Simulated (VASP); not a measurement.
# BeS (F-43m) in VASP: a series of runs, part 2 of 3

VASP 6.6.1. Earlier steps stand in the parts before.

### Step 4. Single point, PBEsol-based screened hybrid with 25 % exact exchange

POSCAR reads:

```
BeS
1.0
    0.0000000000      2.4250000000      2.4250000000
    2.4250000000      0.0000000000      2.4250000000
    2.4250000000      2.4250000000      0.0000000000
S Be
1 1
Direct
    0.7500000000      0.7500000000      0.7500000000
    0.0000000000      0.0000000000      0.0000000000
```

INCAR.step1 reads:

```
PREC = Accurate
ENCUT = 520
EDIFF = 1E-5
ISMEAR = -1
SIGMA = 0.05
LREAL = F
LASPH = T
NELM = 80
ALGO = Normal
ISIF = 2
LWAVE = T
LCHARG = F
GGA = PE
NBANDS = 11
```

INCAR.step2 reads:

```
PREC = Accurate
ENCUT = 520
EDIFF = 1E-7
ISMEAR = -1
SIGMA = 0.05
LREAL = F
LASPH = T
NELM = 80
ALGO = Normal
ISIF = 2
LWAVE = F
LCHARG = F
GGA = PS
LHFCALC = T
AEXX = 0.25
HFSCREEN = 0.207
PRECFOCK = Normal
ISTART = 1
NBANDS = 11
```

KPOINTS reads:

```
regular mesh
0
Gamma
  5 5 5
```

Potentials or basis: VASP PAW PBE potentials, release 64 (S, Be).

Launch:

```bash
cat potpaw_PBE.64/S/POTCAR potpaw_PBE.64/Be/POTCAR > POTCAR
cp INCAR.step1 INCAR
mpirun -np 1 vasp_std > vasp.out
cp INCAR.step2 INCAR
mpirun -np 1 vasp_std > vasp.out
```

OUTCAR:

```text
PREC = Accurate
   ENCUT = 520
   EDIFF = 1E-7
   ISMEAR = -1
   LREAL = F
   LASPH = T
   NELM = 80
   ISIF = 2
   GGA = PS
   LHFCALC = T
   AEXX = 0.25
   HFSCREEN = 0.207
   PRECFOCK = Normal
   ISTART = 1

 ion  position               nearest neighbor table
   1  0.750  0.750  0.750-   2 2.10   2 2.10   2 2.10   2 2.10
   2  0.000  0.000  0.000-   1 2.10   1 2.10   1 2.10   1 2.10

  LATTYP: Found a face centered cubic cell.
 ALAT       =     4.8500000000

  Lattice vectors:

 A1 = (   0.0000000000,   2.4250000000,   2.4250000000)
 A2 = (   2.4250000000,   0.0000000000,   2.4250000000)
 A3 = (   2.4250000000,   2.4250000000,   0.0000000000)

Analysis of symmetry for initial positions (statically):
=====================================================================
 Subroutine PRICEL returns:
 Original cell was already a primitive cell.

 Routine SETGRP: Setting up the symmetry group for a
 face centered cubic supercell.

 Subroutine GETGRP returns: Found 24 space group operations
 (whereof 24 operations were pure point group operations)
[... 163 lines left out ...]

 k-point     1 :       0.0000    0.0000    0.0000
  band No.  band energies     occupation
      1     -11.6032      2.00000
      2       3.5005      2.00000
      3       3.5005      2.00000
      4       3.5005      2.00000
      5      10.3266      0.00000
      6      10.3266      0.00000
      7      10.3266      0.00000
      8      10.4349      0.00000
      9      17.7682      0.00000
     10      17.7682      0.00000
     11      19.6362      0.00000
[... 113 lines left out ...]
 k-point    10 :      -0.4000    0.4000    0.2000
  band No.  band energies     occupation
      1      -9.3518      2.00000
      2      -1.5477      2.00000
      3      -0.3744      2.00000
      4       0.6703      2.00000
      5      10.5449      0.00000
      6      11.8278      0.00000
      7      12.9457      0.00000
      8      16.2186      0.00000
      9      17.1094      0.00000
     10      19.8218      0.00000
     11      22.5616      0.00000

------------------------ aborting loop because EDIFF is reached ----------------------------------------

  FORCE on cell =-STRESS in cart. coord.  units (eV):
  Direction    XX          YY          ZZ          XY          YZ          ZX
  --------------------------------------------------------------------------------------
  -------------------------------------------------------------------------------------
  Total       -0.2148765     -0.2148765     -0.2148765      0.0000000      0.0000000      0.0000000
  in kB      -12.0707527    -12.0707527    -12.0707527      0.0000000      0.0000000      0.0000000
  external PRESSURE =     -12.0707527 kB  Pullay stress =       0.0000000 kB

 VOLUME and BASIS-vectors are now :
 -----------------------------------------------------------------------------
  energy-cutoff  :      520.00
  volume of cell :       28.52
      direct lattice vectors                 reciprocal lattice vectors
     0.000000000  2.425000000  2.425000000    -0.206185567  0.206185567  0.206185567
     2.425000000  0.000000000  2.425000000     0.206185567 -0.206185567  0.206185567
     2.425000000  2.425000000  0.000000000     0.206185567  0.206185567 -0.206185567

 POSITION                                       TOTAL-FORCE (eV/Angst)
 -----------------------------------------------------------------------------------
      3.63750      3.63750      3.63750        -0.000000     -0.000000     -0.000000
      0.00000      0.00000      0.00000         0.000000      0.000000      0.000000
 -----------------------------------------------------------------------------------
    total drift:                               -0.000000      0.000000     -0.000000

  FREE ENERGIE OF THE ION-ELECTRON SYSTEM (eV)
  ---------------------------------------------------
  free  energy   TOTEN  =       -11.7719322123 eV

  energy  without entropy=      -11.7719322123  energy(sigma->0) =      -11.77193221
```

It took 2.5 min on 1 thread of AMD EPYC 7R13 (Zen 3), shared host; peak memory 0.22 GiB.

What came out:

| Item | Value |
| --- | --- |
| Free energy | -11.7719 eV |
| Pressure | -1.2 GPa |
| Band gap on the k mesh | 4.25 eV (least direct gap 6.83 eV) |

Levels at points of the mesh, in eV from the valence-band top:
| k point | band 1 | band 2 | band 3 | band 4 | band 5 | band 6 | band 7 | band 8 |
| --- | --- | --- | --- | --- | --- | --- | --- | --- |
| (0.00, 0.00, 0.00) | -15.10 | 0.00 | 0.00 | 0.00 | 6.83 | 6.83 | 6.83 | 6.93 |

Caveat: the k points lie up to 0.45 Å⁻¹ apart; the PAW data sets were made with another functional, which shifts forces and pressure a little; an odd mesh through Γ misses points on the zone boundary, where band edges can lie.

### Step 5. Single point, PBEsol-based screened hybrid with 25 % exact exchange

This run uses another cell than the first one, of 14.09 Å³/atom.

POSCAR reads:

```
BeS
1.0
    0.0000000000      2.4154838719      2.4154838719
    2.4154838719      0.0000000000      2.4154838719
    2.4154838719      2.4154838719      0.0000000000
S Be
1 1
Direct
    0.7500000000      0.7500000000      0.7500000000
    0.0000000000      0.0000000000      0.0000000000
```

INCAR.step1 reads:

```
SYSTEM = BeS
PREC = Accurate
ENCUT = 520
EDIFF = 1E-5
ISMEAR = -1
SIGMA = 0.05
LREAL = .False.
LASPH = .True.
NELM = 80
ALGO = Normal
ISIF = 2
LWAVE = .True.
LCHARG = .False.
NBANDS = 11
GGA = PE
```

INCAR.step2 reads:

```
SYSTEM = BeS
PREC = Accurate
ENCUT = 520
EDIFF = 1E-7
ISMEAR = -1
SIGMA = 0.05
LREAL = .False.
LASPH = .True.
NELM = 80
ALGO = Normal
ISIF = 2
LWAVE = .False.
LCHARG = .False.
GGA = PS
LHFCALC = .True.
AEXX = 0.25
HFSCREEN = 0.207
PRECFOCK = Normal
NBANDS = 11
ISTART = 1
```

KPOINTS reads:

```
Automatic mesh
0
Gamma
  5 5 5
  0 0 0
```

Potentials or basis: VASP PAW PBE potentials, release 64 (S, Be).

Launch:

```bash
cat potpaw_PBE.64/S/POTCAR potpaw_PBE.64/Be/POTCAR > POTCAR
cp INCAR.step1 INCAR
mpirun -np 1 vasp_std > vasp.out
cp INCAR.step2 INCAR
mpirun -np 1 vasp_std > vasp.out
```

OUTCAR:

```text
SYSTEM = BeS
   PREC = Accurate
   ENCUT = 520
   EDIFF = 1E-7
   ISMEAR = -1
   LREAL = .False.
   LASPH = .True.
   NELM = 80
   ISIF = 2
   GGA = PS
   LHFCALC = .True.
   AEXX = 0.25
   HFSCREEN = 0.207
   PRECFOCK = Normal
   ISTART = 1

 ion  position               nearest neighbor table
   1  0.750  0.750  0.750-   2 2.09   2 2.09   2 2.09   2 2.09
   2  0.000  0.000  0.000-   1 2.09   1 2.09   1 2.09   1 2.09

  LATTYP: Found a face centered cubic cell.
 ALAT       =     4.8309677438

  Lattice vectors:

 A1 = (   0.0000000000,   2.4154838719,   2.4154838719)
 A2 = (   2.4154838719,   0.0000000000,   2.4154838719)
 A3 = (   2.4154838719,   2.4154838719,   0.0000000000)

Analysis of symmetry for initial positions (statically):
=====================================================================
 Subroutine PRICEL returns:
 Original cell was already a primitive cell.

 Routine SETGRP: Setting up the symmetry group for a
 face centered cubic supercell.

 Subroutine GETGRP returns: Found 24 space group operations
 (whereof 24 operations were pure point group operations)
 out of a pool of 48 trial point group operations.

The static configuration has the point symmetry T_d .

Analysis of symmetry for dynamics (positions and initial velocities):
=====================================================================
 Subroutine PRICEL returns:
 Original cell was already a primitive cell.

 Routine SETGRP: Setting up the symmetry group for a
 face centered cubic supercell.

 Subroutine GETGRP returns: Found 24 space group operations
 (whereof 24 operations were pure point group operations)
 out of a pool of 48 trial point group operations.

The dynamic configuration has the point symmetry T_d .
[... 112 lines left out ...]
   ENCUT4O =  -1.0   cutoff for four orbital integrals eV
   NKREDX  =     1    reduce k-point grid by
   NKREDY  =     1    reduce k-point grid by
   NKREDZ  =     1    reduce k-point grid by
   AEXX    =    0.2500 exact exchange contribution
   HFSCREEN=    0.2070 screening length (either q_TF or 0.3 A-1)
   HFSCREENC=   0.2070 screening length for correlation (either q_TF or 0.3 A-1)
   ENCUTFOCK=  -1.0 apply spherical cutoff to Coloumb kernel
   IVDW    =     0    specifies the selected vdW correction
   LEPSILON=     F    determine dielectric tensor
   LRPA    =     F    only Hartree local field effects (RPA)
 non-spin polarized calculation
  energy-cutoff  :      520.00
  volume of cell :       28.19
 maximum number of plane-waves:       769
 NGX is ok and might be reduce to    28

 number of electron       8.0000000 magnetization

 Free energy of the ion-electron system (eV)
  ---------------------------------------------------
  ext. energy  EPLUGINS =         0.00000000
  ---------------------------------------------------
  free energy    TOTEN  =       -11.77313691 eV

  energy without entropy =      -11.77313691  energy(sigma->0) =      -11.77313691

 E-fermi :   4.7445     XC(G=0):  -8.2320

 val. band max:        3.6238359061   @ k =   0.0000   0.0000   0.0000
 cond. band min:       7.8506651360   @ k =   0.4000   0.4000   0.0000
 fundamental gap:      4.2268292299
 Fermi energy:         4.7444601125

 k-point     1 :       0.0000    0.0000    0.0000
  band No.  band energies     occupation
      1     -11.5664      2.00000
      2       3.6238      2.00000
      3       3.6238      2.00000
      4       3.6238      2.00000
      5      10.4448      0.00000
      6      10.4448      0.00000
      7      10.4448      0.00000
      8      10.6634      0.00000
      9      17.9186      0.00000
     10      17.9186      0.00000
     11      19.8560      0.00000
[... 113 lines left out ...]
 k-point    10 :      -0.4000    0.4000    0.2000
  band No.  band energies     occupation
      1      -9.2701      2.00000
      2      -1.4863      2.00000
      3      -0.3070      2.00000
      4       0.7464      2.00000
      5      10.6765      0.00000
      6      11.9536      0.00000
      7      13.1252      0.00000
      8      16.4164      0.00000
      9      17.3019      0.00000
     10      20.0410      0.00000
     11      22.8081      0.00000

------------------------ aborting loop because EDIFF is reached ----------------------------------------

  FORCE on cell =-STRESS in cart. coord.  units (eV):
  Direction    XX          YY          ZZ          XY          YZ          ZX
  --------------------------------------------------------------------------------------
  -------------------------------------------------------------------------------------
  Total       -0.0062864     -0.0062864     -0.0062864     -0.0000000      0.0000000     -0.0000000
  in kB       -0.3573289     -0.3573289     -0.3573289     -0.0000000      0.0000000     -0.0000000
  external PRESSURE =      -0.3573289 kB  Pullay stress =       0.0000000 kB

 VOLUME and BASIS-vectors are now :
 -----------------------------------------------------------------------------
  energy-cutoff  :      520.00
  volume of cell :       28.19
      direct lattice vectors                 reciprocal lattice vectors
     0.000000000  2.415483872  2.415483872    -0.206997863  0.206997863  0.206997863
     2.415483872  0.000000000  2.415483872     0.206997863 -0.206997863  0.206997863
     2.415483872  2.415483872  0.000000000     0.206997863  0.206997863 -0.206997863

 POSITION                                       TOTAL-FORCE (eV/Angst)
 -----------------------------------------------------------------------------------
      3.62323      3.62323      3.62323         0.000000      0.000000      0.000000
      0.00000      0.00000      0.00000        -0.000000     -0.000000     -0.000000
 -----------------------------------------------------------------------------------
    total drift:                                0.000000      0.000000      0.000000

  FREE ENERGIE OF THE ION-ELECTRON SYSTEM (eV)
  ---------------------------------------------------
  free  energy   TOTEN  =       -11.7731369140 eV

  energy  without entropy=      -11.7731369140  energy(sigma->0) =      -11.77313691
```

OUTCAR.step1:

```text
SYSTEM = BeS
   PREC = Accurate
   ENCUT = 520
   EDIFF = 1E-5
   ISMEAR = -1
   LREAL = .False.
[... 345 lines left out ...]
      3.62323      3.62323      3.62323        -0.000000     -0.000000     -0.000000
      0.00000      0.00000      0.00000         0.000000      0.000000      0.000000
 -----------------------------------------------------------------------------------
    total drift:                               -0.000000     -0.000000     -0.000000

  FREE ENERGIE OF THE ION-ELECTRON SYSTEM (eV)
  ---------------------------------------------------
  free  energy   TOTEN  =        -9.9946212717 eV

  energy  without entropy=       -9.9946212717  energy(sigma->0) =       -9.99462127
```

Wall time 2.5 min (1 thread of AMD EPYC 7R13 (Zen 3), shared host); peak memory 0.22 GiB.

What came out:

| Property | Result |
| --- | --- |
| Free energy | -11.7731 eV |
| Pressure | 0.0 GPa |
| Band gap on the k mesh | 4.23 eV (least direct gap 6.82 eV) |

Caveat: the k points lie up to 0.45 Å⁻¹ apart; the PAW data sets were made with another functional, which shifts forces and pressure a little; an odd mesh through Γ misses points on the zone boundary, where band edges can lie.

(Part 2 of 3 ends here.)
